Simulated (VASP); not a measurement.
Input of a VASP 6.6.1 run:

INCAR

```
SYSTEM = Rh
PREC = Accurate
ENCUT = 600
EDIFF = 1E-6
ISMEAR = 0
SIGMA = 0.1
LREAL = .False.
LASPH = .True.
NELM = 100
ALGO = Normal
ISIF = 3
LWAVE = .False.
LCHARG = .False.
IBRION = 2
NSW = 100
EDIFFG = -0.05
```

Contents of KPOINTS:

```
regular mesh
0
Gamma
  12 12 4
  0 0 0
```

POSCAR

```
Rh
1.0
    2.7309790422      0.0000000000      0.0000000000
   -1.3654895211      2.3650972278      0.0000000000
    0.0000000000      0.0000000000      4.4284890000
Rh
2
Direct
    0.6666666700      0.3333333300      0.7500000000
    0.3333333300      0.6666666700      0.2500000000
```

Potentials or basis: VASP PAW LDA potentials, release 64 (Rh_pv).

Launch:

```console
$ cat potpaw_LDA.64/Rh_pv/POTCAR > POTCAR
$ mpirun -np 1 vasp_std > vasp.out
```

Problem. Predict the relaxed cell.

Solution. a = 2.666 Å, b = 2.666 Å, c = 4.316 Å, α = 90.00°, β = 90.00°, γ = 120.00°.

Problem. What does it give for the relaxed volume?

Solution. 13.28 Å³/atom.

Problem. What does it give for the space group after relaxing (to 0.1 Å)?

Solution. P6_3/mmc (No. 194).

Final structure:
```xyz
2
Lattice="2.6658 0.0000 0.0000 -1.3329 2.3087 0.0000 0.0000 0.0000 4.3163" Properties=species:S:1:pos:R:3 pbc="T T T"
Rh    1.3329    0.7695    3.2372
Rh    0.0000    1.5391    1.0791
```

Run time: the LDA cell relaxation behind this (2 atoms in its input) took 30 s of wall time on one MPI rank of Intel Xeon 6975P-C (Granite Rapids). The host was shared with other jobs.
